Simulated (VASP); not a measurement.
# BiIr (Fm-3m) in VASP: further runs, part 2 of 2

VASP 6.6.1. Earlier steps stand in the parts before.

## (5) Single point, PBEsol (21.69 Å³/atom)

This run uses another cell than the first one, of 21.69 Å³/atom.

File INCAR:

```
  PREC = Accurate
  ENCUT = 520
  EDIFF = 1E-6
  ISMEAR = 0
  SIGMA = 0.05
  LREAL = F
  LASPH = T
  NELM = 60
  ALGO = Normal
  ISIF = 2
  LWAVE = F
  LCHARG = F
  GGA = PS
  NBANDS = 19
```

File KPOINTS:

```
Automatic mesh
0
Gamma
  10 10 10
```

File POSCAR:

```
BiIr
1.0
    0.0000000000      2.7886024665      2.7886024665
    2.7886024665      0.0000000000      2.7886024665
    2.7886024665      2.7886024665      0.0000000000
Ir Bi
1 1
Direct
    0.5000000000      0.5000000000      0.5000000000
    0.0000000000      0.0000000000      0.0000000000
```

Potentials or basis: VASP PAW PBE potentials, release 64 (Ir, Bi_d).

Started as:

```sh
$ cat potpaw_PBE.64/Ir/POTCAR potpaw_PBE.64/Bi_d/POTCAR > POTCAR
$ mpirun -np 1 vasp_std > vasp.out
```

OUTCAR:

```text
PREC = Accurate
   ENCUT = 520
   EDIFF = 1E-6
   ISMEAR = 0
   LREAL = F
   LASPH = T
   NELM = 60
   ISIF = 2
   GGA = PS

 ion  position               nearest neighbor table
   1  0.500  0.500  0.500-   2 2.79   2 2.79   2 2.79   2 2.79   2 2.79   2 2.79
   2  0.000  0.000  0.000-   1 2.79   1 2.79   1 2.79   1 2.79   1 2.79   1 2.79

  LATTYP: Found a face centered cubic cell.
 ALAT       =     5.5772049330

  Lattice vectors:

 A1 = (   0.0000000000,   2.7886024665,   2.7886024665)
 A2 = (   2.7886024665,   0.0000000000,   2.7886024665)
 A3 = (   2.7886024665,   2.7886024665,   0.0000000000)

Analysis of symmetry for initial positions (statically):
=====================================================================
 Subroutine PRICEL returns:
 Original cell was already a primitive cell.

 Routine SETGRP: Setting up the symmetry group for a
 face centered cubic supercell.

 Subroutine GETGRP returns: Found 48 space group operations
 (whereof 48 operations were pure point group operations)
 out of a pool of 48 trial point group operations.

The static configuration has the point symmetry O_h .

Analysis of symmetry for dynamics (positions and initial velocities):
=====================================================================
 Subroutine PRICEL returns:
 Original cell was already a primitive cell.

 Routine SETGRP: Setting up the symmetry group for a
 face centered cubic supercell.

 Subroutine GETGRP returns: Found 48 space group operations
 (whereof 48 operations were pure point group operations)
 out of a pool of 48 trial point group operations.

The dynamic configuration has the point symmetry O_h .

 Subroutine INISYM returns: Found 48 space group operations
 (whereof 48 operations are pure point group operations),
 and found     1 'primitive' translations

----------------------------------------------------------------------------------------

                                     Primitive cell

  volume of cell :      43.3700

  direct lattice vectors                    reciprocal lattice vectors
     0.000000000  2.788602466  2.788602466    -0.179301283  0.179301283  0.179301283
     2.788602466  0.000000000  2.788602466     0.179301283 -0.179301283  0.179301283
     2.788602466  2.788602466  0.000000000     0.179301283  0.179301283 -0.179301283

  length of vectors
     3.943679428  3.943679428  3.943679428     0.310558932  0.310558932  0.310558932

  position of ions in fractional coordinates (direct lattice)
     0.500000000  0.500000000  0.500000000
     0.000000000  0.000000000  0.000000000

  ion indices of the primitive-cell ions
   primitive index   ion index
                 1           1
                 2           2

----------------------------------------------------------------------------------------

 KPOINTS: Automatic mesh

Automatic generation of k-mesh.
 Grid dimensions read from file:
 generate k-points for:   10   10   10

 Generating k-lattice:

  Cartesian coordinates                     Fractional coordinates (reciprocal lattice)
    -0.017930128  0.017930128  0.017930128     0.100000000  0.000000000  0.000000000
     0.017930128 -0.017930128  0.017930128     0.000000000  0.100000000  0.000000000
     0.017930128  0.017930128 -0.017930128     0.000000000  0.000000000  0.100000000

  Length of vectors
     0.031055893  0.031055893  0.031055893

  Shift w.r.t. Gamma in fractional coordinates (k-lattice)
     0.000000000  0.000000000  0.000000000

 Subroutine IBZKPT returns following result:
 ===========================================

 Found     47 irreducible k-points:

 Following reciprocal coordinates:
            Coordinates               Weight
  0.000000  0.000000  0.000000      1.000000
  0.100000  0.000000  0.000000      8.000000
  0.200000  0.000000  0.000000      8.000000
  0.300000  0.000000  0.000000      8.000000
  0.400000  0.000000  0.000000      8.000000
  0.500000  0.000000  0.000000      4.000000
[... 16 lines left out ...]
  0.300000  0.300000  0.000000      6.000000
  0.400000  0.300000  0.000000     24.000000
 [... further k-points ...]
   k-points           NKPTS =     47   k-points in BZ     NKDIM =     47   number of bands    NBANDS=     19
   number of dos      NEDOS =    301   number of ions     NIONS =      2
   total plane-waves  NPLWV =  27000
   dimension x,y,z NGX =    30 NGY =   30 NGZ =   30
   dimension x,y,z NGXF=    60 NGYF=   60 NGZF=   60
   ions per type =               1   1
   NGX,Y,Z   is equivalent  to a cutoff of  12.65, 12.65, 12.65 a.u.
   NGXF,Y,Z  is equivalent  to a cutoff of  25.29, 25.29, 25.29 a.u.
 SYSTEM =  unknown system
   PREC   = accura    normal or accurate (medium, high low for compatibility)
   ISTART =      0    job   : 0-new  1-cont  2-samecut
   ICHARG =      2    charge: 1-file 2-atom 10-const
   ISPIN  =      1    spin polarized calculation?
   LNONCOLLINEAR =      F non collinear calculations
   LSORBIT =      F    spin-orbit coupling
   LASPH  =      T    aspherical Exc in radial PAW
   ENCUT  =  520.0 eV  38.22 Ry    6.18 a.u.   7.33  7.33  7.33*2*pi/ulx,y,z
   NELM   =     60;   NELMIN=  2; NELMDL= -5     # of ELM steps
   EDIFF  = 0.1E-05   stopping-criterion for ELM
   LREAL  =      F    real-space projection
   EDIFFG = 0.1E-04   stopping-criterion for IOM
   NSW    =      0    number of steps for IOM
   IBRION =     -1    ionic relax: 0-MD 1-quasi-New 2-CG
   NFREE  =      0    steps in history (QN), initial steepest desc. (CG)
   ISIF   =      2    stress and relaxation
   ISYM   =      2    0-nonsym 1-usesym 2-fastsym
   POTIM  = 0.5000    time-step for ionic-motion
   TEBEG  =    0.0;   TEEND  =   0.0 temperature during run
   PSTRESS=    0.0 pullay stress
   NELECT =      24.0000    total number of electrons
   NUPDOWN=      -1.0000    fix difference up-down
   EMIN   =  10.00;   EMAX   =-10.00  energy-range for DOS
   EFERMI =   0.00;   METHOD = LEGACY
   ISMEAR =     0;   SIGMA  =   0.05  broadening in eV -4-tet -1-fermi 0-gaus
   EFERMI_NEDOS =   21; number of points for ismear=-14 and -15
   IALGO  =     38    algorithm
   IMIX   =      4    mixing-type and parameters
     AMIX     =   0.40;   BMIX     =  1.00
     AMIX_MAG =   1.60;   BMIX_MAG =  1.00
  volume/ion in A,a.u.               =      21.69       146.34
  Fermi-wavevector in a.u.,A,eV,Ry     =   1.344050  2.539886 24.578508  1.806469
  Thomas-Fermi vector in A             =   2.472074
   LORBIT       =      0    0 simple, 1 ext, 2 COOP (PROOUT), +10 PAW based schemes
   GGA     = PS    functional components
   LHFCALC =     F    Hartree Fock is set to
   AEXX    =    0.0000 exact exchange contribution
   IVDW    =     0    specifies the selected vdW correction
   LEPSILON=     F    determine dielectric tensor
   LRPA    =     F    only Hartree local field effects (RPA)
 non-spin polarized calculation
 Gauss-broadening in eV      SIGMA  =   0.05
  energy-cutoff  :      520.00
  volume of cell :       43.37
 maximum number of plane-waves:      1211
 NGX is ok and might be reduce to    30

 number of electron      24.0000006 magnetization

 Free energy of the ion-electron system (eV)
  ---------------------------------------------------
  ext. energy  EPLUGINS =         0.00000000
  ---------------------------------------------------
  free energy    TOTEN  =       -13.02140157 eV

  energy without entropy =      -13.01882323  energy(sigma->0) =      -13.02011240

 E-fermi :   8.2830     XC(G=0): -11.8364

 val. band max:        8.2607769825   @ k =   0.4000   0.4000   0.0000
 cond. band min:       8.2830456869   @ k =   0.5000   0.4000   0.1000
 fundamental gap:      0.0222687043
 Fermi energy:         8.2830149944

 k-point     1 :       0.0000    0.0000    0.0000
  band No.  band energies     occupation
      1     -14.4058      2.00000
      2     -14.4058      2.00000
      3     -14.3406      2.00000
      4     -14.3406      2.00000
      5     -14.3406      2.00000
      6      -4.8352      2.00000
[... 11 lines left out ...]
     18      19.0051      0.00000
     19      19.0051      0.00000
[... 485 lines left out ...]
 k-point    24 :       0.4000    0.3000    0.0000
  band No.  band energies     occupation
      1     -14.4001      2.00000
      2     -14.3807      2.00000
      3     -14.3569      2.00000
      4     -14.2879      2.00000
      5     -14.2863      2.00000
      6      -3.1374      2.00000
[... 11 lines left out ...]
     18      19.9824      0.00000
     19      22.3197      0.00000

 [... further k-points ...]

------------------------ aborting loop because EDIFF is reached ----------------------------------------

  FORCE on cell =-STRESS in cart. coord.  units (eV):
  Direction    XX          YY          ZZ          XY          YZ          ZX
  --------------------------------------------------------------------------------------
  -------------------------------------------------------------------------------------
  Total       -0.6429822     -0.6429822     -0.6429822     -0.0000000     -0.0000000      0.0000000
  in kB      -23.7530664    -23.7530664    -23.7530664     -0.0000000     -0.0000000      0.0000000
  external PRESSURE =     -23.7530664 kB  Pullay stress =       0.0000000 kB

 VOLUME and BASIS-vectors are now :
 -----------------------------------------------------------------------------
  energy-cutoff  :      520.00
  volume of cell :       43.37
      direct lattice vectors                 reciprocal lattice vectors
     0.000000000  2.788602466  2.788602466    -0.179301283  0.179301283  0.179301283
     2.788602466  0.000000000  2.788602466     0.179301283 -0.179301283  0.179301283
     2.788602466  2.788602466  0.000000000     0.179301283  0.179301283 -0.179301283

 POSITION                                       TOTAL-FORCE (eV/Angst)
 -----------------------------------------------------------------------------------
      2.78860      2.78860      2.78860        -0.000000      0.000000      0.000000
      0.00000      0.00000      0.00000         0.000000     -0.000000      0.000000
 -----------------------------------------------------------------------------------
    total drift:                               -0.000000      0.000000      0.000000

  FREE ENERGIE OF THE ION-ELECTRON SYSTEM (eV)
  ---------------------------------------------------
  free  energy   TOTEN  =       -13.0214015694 eV

  energy  without entropy=      -13.0188232265  energy(sigma->0) =      -13.02011240
```

OSZICAR:

```text
N       E                     dE             d eps       ncg     rms          rms(c)
DAV:   1     0.226427388505E+03    0.22643E+03   -0.12122E+04  1786   0.150E+03
DAV:   2     0.208350549687E+01   -0.22434E+03   -0.21690E+03  1789   0.400E+02
DAV:   3    -0.128027409719E+02   -0.14886E+02   -0.14732E+02  2099   0.113E+02
DAV:   4    -0.131828797018E+02   -0.38014E+00   -0.37987E+00  2055   0.182E+01
DAV:   5    -0.131986269130E+02   -0.15747E-01   -0.15746E-01  2445   0.356E+00    0.658E+00
DAV:   6    -0.130604778213E+02    0.13815E+00   -0.32102E-01  2129   0.573E+00    0.292E+00
DAV:   7    -0.130287784987E+02    0.31699E-01   -0.70549E-02  2433   0.289E+00    0.157E+00
DAV:   8    -0.130219845130E+02    0.67940E-02   -0.25633E-02  2165   0.144E+00    0.199E-01
DAV:   9    -0.130213997714E+02    0.58474E-03   -0.20531E-03  2308   0.643E-01    0.327E-02
DAV:  10    -0.130214007938E+02   -0.10224E-05   -0.62341E-05  2503   0.109E-01    0.154E-02
DAV:  11    -0.130214015694E+02   -0.77560E-06   -0.58720E-06  2274   0.268E-02
   1 F= -.13021402E+02 E0= -.13020112E+02  d E =-.257834E-02
```

It took 16 s on 1 thread of Intel Xeon 6975P-C (Granite Rapids), shared host; peak memory 0.19 GiB.

Results:

| Item | Value |
| --- | --- |
| Free energy | -13.0214 eV |
| Pressure | -2.4 GPa |
| Band gap on the k mesh | zero (bands 12 and 13 overlap by 2.77 eV) |

Caveat: the PAW data sets were made with another functional, which shifts forces and pressure a little; spin-orbit coupling is left out, which moves the levels of the heavy elements.

## (6) Single point, PBEsol (22.11 Å³/atom)

This run uses another cell than the first one, of 22.11 Å³/atom.

File INCAR:

```
PREC = Accurate ; ENCUT = 520
EDIFF = 1E-6 ; ISMEAR = 0
SIGMA = 0.05 ; LREAL = False
LASPH = True ; NELM = 100
ALGO = Normal ; ISIF = 2
LWAVE = False ; LCHARG = False
GGA = PS ; NBANDS = 19
```

File KPOINTS:

```
regular mesh
0
Gamma
  10 10 10
```

File POSCAR:

```
BiIr
1.0
    0.0000000000      2.8067107821      2.8067107821
    2.8067107821      0.0000000000      2.8067107821
    2.8067107821      2.8067107821      0.0000000000
Ir Bi
1 1
Direct
    0.5000000000      0.5000000000      0.5000000000
    0.0000000000      0.0000000000      0.0000000000
```

Potentials or basis: VASP PAW PBE potentials, release 64 (Ir, Bi_d).

Started as:

```sh
$ cat potpaw_PBE.64/Ir/POTCAR potpaw_PBE.64/Bi_d/POTCAR > POTCAR
$ mpirun -np 1 vasp_std > vasp.out
```

It took 16 s on 1 thread of Intel Xeon 6975P-C (Granite Rapids), shared host; peak memory 0.19 GiB.

Results (log left out):

| Item | Value |
| --- | --- |
| Free energy | -13.0033 eV |
| Pressure | -4.6 GPa |
| Band gap on the k mesh | zero (bands 12 and 13 overlap by 2.69 eV) |

Levels at points of the mesh, in eV from the Fermi level:
| k point | band 10 | band 11 | band 12 | band 13 | band 14 | band 15 |
| --- | --- | --- | --- | --- | --- | --- |
| (0.00, 0.00, 0.00) | -1.66 | -1.66 | 1.90 | 1.90 | 1.90 | 3.61 |
| (0.50, 0.00, 0.00) | -1.20 | -1.20 | -0.87 | 4.24 | 5.76 | 5.76 |
| (0.50, 0.50, 0.00) | -0.95 | -0.95 | -0.79 | -0.79 | -0.34 | 1.42 |

Caveat: the cell stands under tension; the PAW data sets were made with another functional, which shifts forces and pressure a little; spin-orbit coupling is left out, which moves the levels of the heavy elements.

## (7) The runs side by side

```csv
cell,gap on the mesh (eV),pressure (GPa)
"a = 3.865 Å, angles 60.0°, 2 atoms",none,6.4
"a = 3.891 Å, angles 60.0°, 2 atoms",none,3.1
"a = 3.936 Å, angles 60.0°, 2 atoms",none,-1.7
"a = 3.944 Å, angles 60.0°, 2 atoms",none,-2.4
"a = 3.969 Å, angles 60.0°, 2 atoms",none,-4.6
```

Alike in all rows: task single point; level PBEsol; potentials or basis VASP PAW PBE potentials, release 64 (Ir, Bi_d); no spin polarisation; k mesh 10 × 10 × 10; cutoff (eV) 520; smearing gaussian 0.05 eV.

Caveats: the PAW data sets were made with another functional, which shifts forces and pressure a little; spin-orbit coupling is left out, which moves the levels of the heavy elements; the cell stands under pressure (at least some runs); the cell stands under tension (at least some runs).

Absolute energies hang on the potentials; compare differences alone.

The gap in the log of VASP goes by the Fermi energy; the results here count the filled bands.